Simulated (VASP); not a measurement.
**Si: single point with r2SCAN**

Crystal: Si.

```xyz
2
Lattice="0.0000 2.7227 2.7227 2.7227 0.0000 2.7227 2.7227 2.7227 0.0000" Properties=species:S:1:pos:R:3 pbc="T T T"
Si    2.7227    2.7227    2.7227
Si    4.0841    4.0841    4.0841
```

```yaml
Program: VASP 6.6.1
Task: single point
Functional: r2SCAN
Potentials_or_basis: VASP PAW PBE potentials, release 64 (Si)
Cutoff: 550 eV
k_mesh: 10 × 10 × 10
Occupations: fermi-dirac, width 1 eV
Spin: no spin polarisation
```

```
Pressure               : 1.9 GPa
Band gap on the k mesh : 0.85 eV (least direct gap 2.79 eV)
```

Levels at points of the mesh, in eV from the valence-band top:
| k point | band 1 | band 2 | band 3 | band 4 | band 5 | band 6 | band 7 | band 8 |
| --- | --- | --- | --- | --- | --- | --- | --- | --- |
| (0.00, 0.00, 0.00) | -12.46 | 0.00 | 0.00 | 0.00 | 2.79 | 2.79 | 2.79 | 3.88 |
| (0.50, 0.00, 0.00) | -10.03 | -7.21 | -1.26 | -1.26 | 1.87 | 3.64 | 3.64 | 8.41 |
| (0.50, 0.50, 0.00) | -8.13 | -8.13 | -2.97 | -2.97 | 0.99 | 0.99 | 10.81 | 10.81 |

It took 78 s on 1 thread of Intel Xeon 8481C, with other jobs on the host, peak memory 0.17 GiB.

Caveat: so wide a smearing shifts energies and pressures; the PAW data sets were made with another functional, which shifts forces and pressure a little. A k mesh can miss the band edges.
